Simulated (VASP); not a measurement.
Here is a VASP 6.6.1 calculation.

The input INCAR:

```
SYSTEM = C
PREC     = Accurate       ! precision mode
ENCUT    = 600            ! plane-wave cutoff, eV
EDIFF    = 1E-6           ! SCF threshold, eV
ISMEAR   = 0              ! smearing method
SIGMA    = 0.02           ! smearing width, eV
LREAL    = .FALSE.        ! projectors in reciprocal space
LASPH    = .TRUE.         ! aspherical terms in the spheres
NELM     = 120            ! most SCF steps
ALGO     = Normal         ! electronic algorithm
ISIF     = 2              ! what is computed and relaxed
LWAVE    = .FALSE.        ! write WAVECAR
LCHARG   = .TRUE.         ! write CHGCAR
GGA      = PE             ! functional
LELF     = .TRUE.         ! ELF
LVHAR    = .TRUE.       
NBANDS   = 11             ! bands
GGA_COMPAT= .FALSE.
```

KPOINTS

```
regular mesh
0
G
  12 12 12
  0 0 0
```

Contents of POSCAR:

```
C
1.0
    0.0000000000      1.7305286444      1.7305286444
    1.7305286444      0.0000000000      1.7305286444
    1.7305286444      1.7305286444      0.0000000000
C
2
Direct
    0.0000000000      0.0000000000      0.0000000000
    0.2500000000      0.2500000000      0.2500000000
```

Potentials or basis: VASP PAW PBE potentials, release 64 (C).

Launch:

```sh
$ cat potpaw_PBE.64/C/POTCAR > POTCAR
$ mpirun -np 1 vasp_std > vasp.out
```

Task: Estimate the band gap on the k mesh.

Result: 4.36 eV (least direct gap 5.84 eV).

Task: Predict the pressure.

Result: 48.8 GPa.

Caveat: the cell stands under pressure. Expect the measured gap to be larger: semilocal functionals such as PBE lack the derivative discontinuity.

Timing: the PBE single point behind this (2 atoms in its input) took 6.5 s (wall time) on one MPI rank of Intel Xeon 8481C. The host was shared, so the time is rough.
